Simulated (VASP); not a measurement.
## Rb: single point with LDA

Rb:

```xyz
1
Lattice="-2.3939 2.3939 2.3939 2.3939 -2.3939 2.3939 2.3939 2.3939 -2.3939" Properties=species:S:1:pos:R:3 pbc="T T T"
Rb    0.0000    0.0000    0.0000
```

```
Program                : VASP 6.6.1
Task                   : single point
Functional             : LDA
Potentials or basis    : VASP PAW LDA potentials, release 64 (Rb_sv)
Cutoff                 : 500 eV
k mesh                 : 11 × 11 × 11
Occupations            : fermi-dirac, width 0.1 eV
Spin                   : no spin polarisation
Dipole correction      : no
Further INCAR settings : ALGO = Normal; EDIFF = 1e-06; NBANDS = 10
```

```yaml
Pressure: 2.3 GPa
Band_gap_on_the_k_mesh: zero (an odd number of electrons rules out a gap without spin polarisation)
```

Levels at points of the mesh, in eV from the Fermi level:
```
           k point  band 1  band 2  band 3  band 4  band 5  band 6  band 7  band 8  band 9
(0.00, 0.00, 0.00)  -28.69  -12.64  -12.64  -12.64   -2.70    3.96    3.96    3.96    5.41
```

Wall time 20 s on 1 thread of Intel(R) Xeon(R) Processor (Emerald Rapids) (shared host), peak memory 0.16 GiB.
